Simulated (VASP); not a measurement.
# GaSb (F-43m) in VASP: a series of runs

The runs below take GaSb through single point, relaxation of cell and atoms, with LDA.

All numbers are computed with VASP 6.6.1; they aren't measurements. Logs are shortened: lines on timing, memory, paths and dates and some standing lists are left out, and cuts for length are marked.

## Step 1: The cell of the first run

It takes space group F-43m (No. 216, cubic). Conventional cell: a = 6.049 Å, b = 6.049 Å, c = 6.049 Å, α = 90.00°, β = 90.00°, γ = 90.00°. Within 3.5 Å of Ga (site symmetry -43m) lie 4 Sb at 2.62 Å. Within 3.5 Å of Sb (site symmetry -43m) lie 4 Ga at 2.62 Å.

## Step 2: Single point, LDA

File INCAR:

```
SYSTEM = GaSb
PREC = Accurate ; ENCUT = 500
EDIFF = 1E-6 ; ISMEAR = 0
SIGMA = 0.1 ; LREAL = .False.
LASPH = .True. ; NELM = 120
ALGO = Normal ; ISIF = 2
LWAVE = .False. ; LCHARG = .True.
LELF = .True. ; LVHAR = .True.
NBANDS = 16 ; GGA_COMPAT = .False.
```

File KPOINTS:

```
regular mesh
0
Gamma
  12 12 12
  0 0 0
```

File POSCAR:

```
GaSb
1.0
    0.0000000000      3.0244648513      3.0244648513
    3.0244648513      0.0000000000      3.0244648513
    3.0244648513      3.0244648513      0.0000000000
Ga Sb
1 1
Direct
    0.0000000000      0.0000000000      0.0000000000
    0.2500000000      0.2500000000      0.2500000000
```

Potentials or basis: VASP PAW LDA potentials, release 64 (Ga_d, Sb).

On the command line:

```
$ cat potpaw_LDA.64/Ga_d/POTCAR potpaw_LDA.64/Sb/POTCAR > POTCAR
$ mpirun -np 1 vasp_std > vasp.out
```

OUTCAR:

```text
SYSTEM = GaSb
   PREC = Accurate
   ENCUT = 500
   EDIFF = 1E-6
   ISMEAR = 0
   LREAL = .False.
   LASPH = .True.
   NELM = 120
   ISIF = 2

 ion  position               nearest neighbor table
   1  0.000  0.000  0.000-   2 2.62   2 2.62   2 2.62   2 2.62
   2  0.250  0.250  0.250-   1 2.62   1 2.62   1 2.62   1 2.62

  LATTYP: Found a face centered cubic cell.
 ALAT       =     6.0489297026

  Lattice vectors:

 A1 = (   0.0000000000,   3.0244648513,   3.0244648513)
 A2 = (   3.0244648513,   0.0000000000,   3.0244648513)
 A3 = (   3.0244648513,   3.0244648513,   0.0000000000)

Analysis of symmetry for initial positions (statically):
=====================================================================
 Subroutine PRICEL returns:
 Original cell was already a primitive cell.

 Routine SETGRP: Setting up the symmetry group for a
 face centered cubic supercell.

 Subroutine GETGRP returns: Found 24 space group operations
 (whereof 24 operations were pure point group operations)
 out of a pool of 48 trial point group operations.

The static configuration has the point symmetry T_d .

Analysis of symmetry for dynamics (positions and initial velocities):
=====================================================================
 Subroutine PRICEL returns:
 Original cell was already a primitive cell.

 Routine SETGRP: Setting up the symmetry group for a
 face centered cubic supercell.

 Subroutine GETGRP returns: Found 24 space group operations
 (whereof 24 operations were pure point group operations)
 out of a pool of 48 trial point group operations.

The dynamic configuration has the point symmetry T_d .

 Subroutine INISYM returns: Found 24 space group operations
 (whereof 24 operations are pure point group operations),
 and found     1 'primitive' translations

----------------------------------------------------------------------------------------

                                     Primitive cell

  volume of cell :      55.3319

  direct lattice vectors                    reciprocal lattice vectors
     0.000000000  3.024464851  3.024464851    -0.165318502  0.165318502  0.165318502
     3.024464851  0.000000000  3.024464851     0.165318502 -0.165318502  0.165318502
     3.024464851  3.024464851  0.000000000     0.165318502  0.165318502 -0.165318502

  length of vectors
     4.277239212  4.277239212  4.277239212     0.286340046  0.286340046  0.286340046

  position of ions in fractional coordinates (direct lattice)
     0.000000000  0.000000000  0.000000000
     0.250000000  0.250000000  0.250000000

  ion indices of the primitive-cell ions
   primitive index   ion index
                 1           1
                 2           2

----------------------------------------------------------------------------------------

 KPOINTS: regular mesh

Automatic generation of k-mesh.
 Grid dimensions read from file:
 generate k-points for:   12   12   12

 Generating k-lattice:

  Cartesian coordinates                     Fractional coordinates (reciprocal lattice)
    -0.013776542  0.013776542  0.013776542     0.083333333  0.000000000  0.000000000
     0.013776542 -0.013776542  0.013776542     0.000000000  0.083333333  0.000000000
     0.013776542  0.013776542 -0.013776542     0.000000000  0.000000000  0.083333333

  Length of vectors
     0.023861670  0.023861670  0.023861670

  Shift w.r.t. Gamma in fractional coordinates (k-lattice)
     0.000000000  0.000000000  0.000000000

 Subroutine IBZKPT returns following result:
 ===========================================

 Found     72 irreducible k-points:

 Following reciprocal coordinates:
            Coordinates               Weight
  0.000000  0.000000  0.000000      1.000000
  0.083333  0.000000  0.000000      8.000000
  0.166667  0.000000  0.000000      8.000000
  0.250000  0.000000  0.000000      8.000000
  0.333333  0.000000  0.000000      8.000000
  0.416667  0.000000  0.000000      8.000000
[... 16 lines left out ...]
  0.500000  0.166667  0.000000     24.000000
 -0.416667  0.166667  0.000000     24.000000
 [... further k-points ...]
   k-points           NKPTS =     72   k-points in BZ     NKDIM =     72   number of bands    NBANDS=     16
   number of dos      NEDOS =    301   number of ions     NIONS =      2
   total plane-waves  NPLWV =  32768
   dimension x,y,z NGX =    32 NGY =   32 NGZ =   32
   dimension x,y,z NGXF=    64 NGYF=   64 NGZF=   64
   ions per type =               1   1
   NGX,Y,Z   is equivalent  to a cutoff of  12.44, 12.44, 12.44 a.u.
   NGXF,Y,Z  is equivalent  to a cutoff of  24.88, 24.88, 24.88 a.u.
 SYSTEM =  GaSb
   PREC   = accura    normal or accurate (medium, high low for compatibility)
   ISTART =      0    job   : 0-new  1-cont  2-samecut
   ICHARG =      2    charge: 1-file 2-atom 10-const
   ISPIN  =      1    spin polarized calculation?
   LNONCOLLINEAR =      F non collinear calculations
   LSORBIT =      F    spin-orbit coupling
   LASPH  =      T    aspherical Exc in radial PAW
   ENCUT  =  500.0 eV  36.75 Ry    6.06 a.u.   7.80  7.80  7.80*2*pi/ulx,y,z
   NELM   =    120;   NELMIN=  2; NELMDL= -5     # of ELM steps
   EDIFF  = 0.1E-05   stopping-criterion for ELM
   LREAL  =      F    real-space projection
[... 7 lines left out ...]
   TEBEG  =    0.0;   TEEND  =   0.0 temperature during run
   PSTRESS=    0.0 pullay stress
   NELECT =      18.0000    total number of electrons
   NUPDOWN=      -1.0000    fix difference up-down
   EMIN   =  10.00;   EMAX   =-10.00  energy-range for DOS
   EFERMI =   0.00;   METHOD = LEGACY
   ISMEAR =     0;   SIGMA  =   0.10  broadening in eV -4-tet -1-fermi 0-gaus
   EFERMI_NEDOS =   21; number of points for ismear=-14 and -15
   IALGO  =     38    algorithm
   IMIX   =      4    mixing-type and parameters
     AMIX     =   0.40;   BMIX     =  1.00
     AMIX_MAG =   1.60;   BMIX_MAG =  1.00
  volume/ion in A,a.u.               =      27.67       186.70
  Fermi-wavevector in a.u.,A,eV,Ry     =   1.125919  2.127678 17.248017  1.267693
  Thomas-Fermi vector in A             =   2.262598
   LORBIT       =      0    0 simple, 1 ext, 2 COOP (PROOUT), +10 PAW based schemes
   GGA     = CA    functional components
   LHFCALC =     F    Hartree Fock is set to
   AEXX    =    0.0000 exact exchange contribution
   IVDW    =     0    specifies the selected vdW correction
   LEPSILON=     F    determine dielectric tensor
   LRPA    =     F    only Hartree local field effects (RPA)
 non-spin polarized calculation
 Gauss-broadening in eV      SIGMA  =   0.10
  energy-cutoff  :      500.00
  volume of cell :       55.33
 maximum number of plane-waves:      1424
   NGX = 15   NGY = 15   NGZ = 15

 number of electron      17.9999989 magnetization

 Free energy of the ion-electron system (eV)
  ---------------------------------------------------
  ext. energy  EPLUGINS =         0.00000000
  ---------------------------------------------------
  free energy    TOTEN  =        -8.67377941 eV

  energy without entropy =       -8.67369875  energy(sigma->0) =       -8.67373908

 E-fermi :   5.1249     XC(G=0):  -9.5442

 val. band max:        5.0353907736   @ k =   0.0000   0.0000   0.0000
 cond. band min:       5.1553771263   @ k =   0.0000   0.0000   0.0000
 fundamental gap:      0.1199863527
 Fermi energy:         5.1248725065

 k-point     1 :       0.0000    0.0000    0.0000
  band No.  band energies     occupation
      1     -10.1784      2.00000
      2     -10.1784      2.00000
      3     -10.1784      2.00000
      4     -10.1237      2.00000
      5     -10.1237      2.00000
      6      -6.7226      2.00000
[... 8 lines left out ...]
     15      13.6574      0.00000
     16      13.6574      0.00000

 k-point     2 :       0.0833    0.0000    0.0000
  band No.  band energies     occupation
      1     -10.1806      2.00000
      2     -10.1775      2.00000
      3     -10.1775      2.00000
      4     -10.1239      2.00000
      5     -10.1239      2.00000
      6      -6.6481      2.00000
[... 8 lines left out ...]
     15      13.1044      0.00000
     16      13.1044      0.00000

 k-point     3 :       0.1667    0.0000    0.0000
  band No.  band energies     occupation
      1     -10.1865      2.00000
      2     -10.1750      2.00000
      3     -10.1750      2.00000
      4     -10.1241      2.00000
      5     -10.1241      2.00000
      6      -6.4290      2.00000
[... 8 lines left out ...]
     15      12.6167      0.00000
     16      12.6167      0.00000

 k-point     4 :       0.2500    0.0000    0.0000
  band No.  band energies     occupation
      1     -10.1944      2.00000
      2     -10.1719      2.00000
      3     -10.1719      2.00000
      4     -10.1243      2.00000
      5     -10.1243      2.00000
      6      -6.0805      2.00000
[... 8 lines left out ...]
     15      12.5985      0.00000
     16      12.5985      0.00000

 k-point     5 :       0.3333    0.0000    0.0000
  band No.  band energies     occupation
      1     -10.2022      2.00000
      2     -10.1690      2.00000
      3     -10.1690      2.00000
      4     -10.1241      2.00000
      5     -10.1241      2.00000
      6      -5.6420      2.00000
[... 8 lines left out ...]
     15      13.1367      0.00000
     16      13.1367      0.00000

 k-point     6 :       0.4167    0.0000    0.0000
  band No.  band energies     occupation
      1     -10.2079      2.00000
      2     -10.1671      2.00000
      3     -10.1671      2.00000
      4     -10.1237      2.00000
      5     -10.1237      2.00000
      6      -5.2133      2.00000
[... 8 lines left out ...]
     15      14.0954      0.00000
     16      14.0954      0.00000

 k-point     7 :       0.5000    0.0000    0.0000
  band No.  band energies     occupation
      1     -10.2099      2.00000
      2     -10.1665      2.00000
      3     -10.1665      2.00000
      4     -10.1236      2.00000
      5     -10.1236      2.00000
      6      -5.0132      2.00000
[... 8 lines left out ...]
     15      14.9582      0.00000
     16      14.9582      0.00000

 k-point     8 :       0.0833    0.0833    0.0000
  band No.  band energies     occupation
      1     -10.1824      2.00000
      2     -10.1767      2.00000
      3     -10.1767      2.00000
      4     -10.1244      2.00000
      5     -10.1234      2.00000
      6      -6.6232      2.00000
[... 8 lines left out ...]
     15      12.4178      0.00000
     16      13.7455      0.00000

 k-point     9 :       0.1667    0.0833    0.0000
  band No.  band energies     occupation
      1     -10.1873      2.00000
      2     -10.1746      2.00000
      3     -10.1742      2.00000
      4     -10.1251      2.00000
      5     -10.1233      2.00000
      6      -6.4518      2.00000
[... 8 lines left out ...]
     15      12.0557      0.00000
     16      13.4048      0.00000
[... 172 lines left out ...]
 k-point    19 :       0.1667    0.1667    0.0000
  band No.  band energies     occupation
      1     -10.1925      2.00000
      2     -10.1717      2.00000
      3     -10.1717      2.00000
      4     -10.1265      2.00000
      5     -10.1227      2.00000
      6      -6.3289      2.00000
[... 8 lines left out ...]
     15      12.5119      0.00000
     16      14.0099      0.00000

 k-point    20 :       0.2500    0.1667    0.0000
  band No.  band energies     occupation
      1     -10.1989      2.00000
      2     -10.1688      2.00000
      3     -10.1684      2.00000
      4     -10.1278      2.00000
      5     -10.1223      2.00000
      6      -6.0675      2.00000
[... 8 lines left out ...]
     15      13.3177      0.00000
     16      13.9708      0.00000

 k-point    21 :       0.3333    0.1667    0.0000
  band No.  band energies     occupation
      1     -10.2053      2.00000
      2     -10.1665      2.00000
      3     -10.1653      2.00000
      4     -10.1284      2.00000
      5     -10.1221      2.00000
      6      -5.6890      2.00000
[... 8 lines left out ...]
     15      13.6790      0.00000
     16      14.2171      0.00000

 k-point    22 :       0.4167    0.1667    0.0000
  band No.  band energies     occupation
      1     -10.2104      2.00000
      2     -10.1648      2.00000
      3     -10.1631      2.00000
      4     -10.1281      2.00000
      5     -10.1223      2.00000
      6      -5.2465      2.00000
[... 8 lines left out ...]
     15      14.3077      0.00000
     16      14.9311      0.00000

 k-point    23 :       0.5000    0.1667    0.0000
  band No.  band energies     occupation
      1     -10.2132      2.00000
      2     -10.1640      2.00000
      3     -10.1623      2.00000
      4     -10.1270      2.00000
      5     -10.1229      2.00000
      6      -4.8747      2.00000
[... 8 lines left out ...]
     15      14.8575      0.00000
     16      14.9977      0.00000

 k-point    24 :      -0.4167    0.1667    0.0000
  band No.  band energies     occupation
      1     -10.2130      2.00000
      2     -10.1640      2.00000
      3     -10.1629      2.00000
      4     -10.1257      2.00000
      5     -10.1240      2.00000
      6      -4.8125      2.00000
[... 8 lines left out ...]
     15      13.7295      0.00000
     16      14.1594      0.00000

 [... further k-points ...]

------------------------ aborting loop because EDIFF is reached ----------------------------------------

  FORCE on cell =-STRESS in cart. coord.  units (eV):
  Direction    XX          YY          ZZ          XY          YZ          ZX
  --------------------------------------------------------------------------------------
  -------------------------------------------------------------------------------------
  Total        0.0646138      0.0646138      0.0646138      0.0000000      0.0000000     -0.0000000
  in kB        1.8709411      1.8709411      1.8709411      0.0000000      0.0000000     -0.0000000
  external PRESSURE =       1.8709411 kB  Pullay stress =       0.0000000 kB

 VOLUME and BASIS-vectors are now :
 -----------------------------------------------------------------------------
  energy-cutoff  :      500.00
  volume of cell :       55.33
      direct lattice vectors                 reciprocal lattice vectors
     0.000000000  3.024464851  3.024464851    -0.165318502  0.165318502  0.165318502
     3.024464851  0.000000000  3.024464851     0.165318502 -0.165318502  0.165318502
     3.024464851  3.024464851  0.000000000     0.165318502  0.165318502 -0.165318502

 POSITION                                       TOTAL-FORCE (eV/Angst)
 -----------------------------------------------------------------------------------
      0.00000      0.00000      0.00000         0.000000     -0.000000     -0.000000
      1.51223      1.51223      1.51223        -0.000000      0.000000      0.000000
 -----------------------------------------------------------------------------------
    total drift:                                0.000000      0.000000      0.000001

  FREE ENERGIE OF THE ION-ELECTRON SYSTEM (eV)
  ---------------------------------------------------
  free  energy   TOTEN  =        -8.6737794060 eV

  energy  without entropy=       -8.6736987514  energy(sigma->0) =       -8.67373908
```

It took 31 s on 1 thread of Intel Xeon 8481C, shared host; peak memory 0.2 GiB.

Results:

```yaml
Free_energy: -8.6738 eV
Pressure: 0.2 GPa
Band_gap_on_the_k_mesh: 0.12 eV
```

Levels at points of the mesh, in eV from the valence-band top:
```
           k point  band 5  band 6  band 7  band 8  band 9  band 10  band 11  band 12  band 13  band 14
(0.00, 0.00, 0.00)  -15.16  -11.76    0.00    0.00    0.00     0.12     2.74     2.74     2.74     5.64
(0.50, 0.00, 0.00)  -15.16  -10.05   -6.58   -1.21   -1.21     0.37     3.71     3.71     6.29     9.40
(0.50, 0.50, 0.00)  -15.15   -9.17   -7.01   -2.70   -2.70     0.80     1.10     8.80     8.80    10.19
```

Caveat: semilocal functionals underestimate gaps, and a narrow one can read as zero; spin-orbit coupling is left out, which moves the levels of the heavy elements. A k mesh can miss the band edges.

## Step 3: Relaxation of cell and atoms, LDA

This run uses another cell than the first one, of 28.65 Å³/atom.

File INCAR:

```
SYSTEM = GaSb
PREC = Accurate
ENCUT = 500
EDIFF = 1E-7
ISMEAR = 0
SIGMA = 0.1
LREAL = .False.
LASPH = .True.
NELM = 120
ALGO = Normal
ISIF = 3
LWAVE = .False.
LCHARG = .False.
IBRION = 2
NSW = 100
EDIFFG = -0.002
GGA_COMPAT = .False.
NELMIN = 4
```

File KPOINTS:

```
Automatic mesh
0
Gamma
  12 12 12
  0 0 0
```

File POSCAR:

```
GaSb
1.0
    0.0000000000      3.0600000000      3.0600000000
    3.0600000000      0.0000000000      3.0600000000
    3.0600000000      3.0600000000      0.0000000000
Ga Sb
1 1
Direct
    0.0000000000      0.0000000000      0.0000000000
    0.2500000000      0.2500000000      0.2500000000
```

Potentials or basis: VASP PAW LDA potentials, release 64 (Ga_d, Sb).

On the command line:

```
$ cat potpaw_LDA.64/Ga_d/POTCAR potpaw_LDA.64/Sb/POTCAR > POTCAR
$ mpirun -np 1 vasp_std > vasp.out
```

Run time: 76 s. Hardware: 1 thread of Intel Xeon 8481C, shared host; peak memory 0.2 GiB.

Results (log left out):

| Property | Result |
| --- | --- |
| Free energy | -8.6740 eV |
| Relaxed volume | 27.77 Å³/atom |
| Relaxed cell | a = 4.283 Å, b = 4.283 Å, c = 4.283 Å, α = 60.00°, β = 60.00°, γ = 60.00° |
| Space group after relaxing (to 0.1 Å) | F-43m (No. 216) |
| Energy gained by relaxing | 4.6 meV/atom |
| Ionic steps | 3 |
| Pressure after relaxing | 0.0 GPa |
| Band gap on the k mesh | 0.09 eV |

Step by step:
| step | energy change (eV) | largest force (eV/Å) | pressure (GPa) | volume (Å³) |
| --- | --- | --- | --- | --- |
| 1 | 0.0000 | 0.0000 | -1.63 | 57.31 |
| 2 | -0.0080 | 0.0000 | 0.64 | 54.92 |
| 3 | -0.0092 | 0.0000 | 0.00 | 55.54 |

Final structure:
```
Ga Sb
1.0
     0.00000    3.02827    3.02827
     3.02827    0.00000    3.02827
     3.02827    3.02827    0.00000
Ga Sb
1 1
Direct
  0.00000 0.00000 0.00000
  0.25000 0.25000 0.25000
```

Levels at points of the mesh, in eV from the valence-band top:
```tsv
k point	band 6	band 7	band 8	band 9	band 10	band 11	band 12	band 13
(0.00, 0.00, 0.00)	-11.73	0.00	0.00	0.00	0.09	2.74	2.74	2.74
(0.50, 0.00, 0.00)	-10.03	-6.56	-1.20	-1.20	0.36	3.72	3.72	6.29
(0.50, 0.50, 0.00)	-9.16	-6.99	-2.68	-2.68	0.80	1.11	8.77	8.77
```

Caveat: semilocal functionals underestimate gaps, and a narrow one can read as zero; spin-orbit coupling is left out, which moves the levels of the heavy elements. A k mesh can miss the band edges.
